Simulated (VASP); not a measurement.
**Fe: single point with LDA**

Crystal: Fe.

```
Fe
1.0
    -1.37485    1.37485    1.37485
     1.37485   -1.37485    1.37485
     1.37485    1.37485   -1.37485
Fe
1
Direct
  0.00000 0.00000 0.00000
```

* Program: VASP 6.6.1
* Task: single point
* Functional: LDA
* Potentials or basis: VASP PAW LDA potentials, release 64 (Fe_sv)
* Cutoff: 510 eV
* k mesh: 22 × 22 × 22
* Occupations: gaussian, width 0.05 eV
* Spin: collinear spin, ferromagnetic start
* Starting moments: [2.18] μB
* Dipole correction: no
* k mesh for the DOS: 33 × 33 × 33
* Occupations for the DOS: tetrahedron
* Further INCAR settings: ALGO = Normal; EDIFF = 1e-06

* Net moment: 1.93 μB per cell
* Site moments: Fe +1.91 μB
* Valence electrons inside the program's atomic spheres: Fe 13.80

Levels at points of the mesh, in eV from the Fermi level:
Spin up:
| k point | band 6 | band 7 | band 8 | band 9 | band 10 | band 11 | band 12 | band 13 |
| --- | --- | --- | --- | --- | --- | --- | --- | --- |
| (0.00, 0.00, 0.00) | -2.50 | -2.50 | -2.50 | -0.95 | -0.95 | 25.05 | 25.05 | 25.05 |
Spin down:
| k point | band 3 | band 4 | band 5 | band 6 | band 7 | band 8 | band 9 | band 10 | band 11 | band 12 |
| --- | --- | --- | --- | --- | --- | --- | --- | --- | --- | --- |
| (0.00, 0.00, 0.00) | -51.29 | -51.29 | -8.79 | -0.93 | -0.93 | -0.93 | 1.15 | 1.15 | 25.21 | 25.21 |

Run time: 3.7 min on 1 thread of Intel(R) Xeon(R) Platinum 8488C (Sapphire Rapids), with other jobs on the host, peak memory 0.48 GiB.
